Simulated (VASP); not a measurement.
BeAl15N15 (a cell with a defect), 31 atoms in the cell. The cell holds a defect, 31 atoms: a = 6.260 Å, b = 6.260 Å, c = 10.035 Å, α = 90.00°, β = 90.00°, γ = 120.00°. 

```yaml
Program: VASP 6.6.1
Task: single point
Functional: PBE
Potentials_or_basis: VASP PAW PBE potentials, release 64 (Al, Be, N)
Cutoff: 520 eV
k_mesh: 1 × 1 × 1, shifted
Occupations: fermi-dirac, width 0.01 eV
Spin: no spin polarisation
Dipole_correction: no
Further_INCAR_settings: LREAL = Auto; ALGO = Normal; EDIFF = 1e-06; NBANDS = 82
```

Potentials or basis: VASP PAW PBE potentials, release 64 (Al, Be, N).

Launch:

```sh
$ cat potpaw_PBE.64/Al/POTCAR potpaw_PBE.64/Be/POTCAR potpaw_PBE.64/N/POTCAR > POTCAR
$ mpirun -np 1 vasp_std > vasp.out
```

Hardware: 1 thread of Intel Xeon 8481C, on a shared host.

How long does it take, and how much memory?

It took 6.2 min on 1 thread of Intel Xeon 8481C, with other jobs on the host, peak memory 0.47 GiB. Counts: scf iterations 15, k points 6.
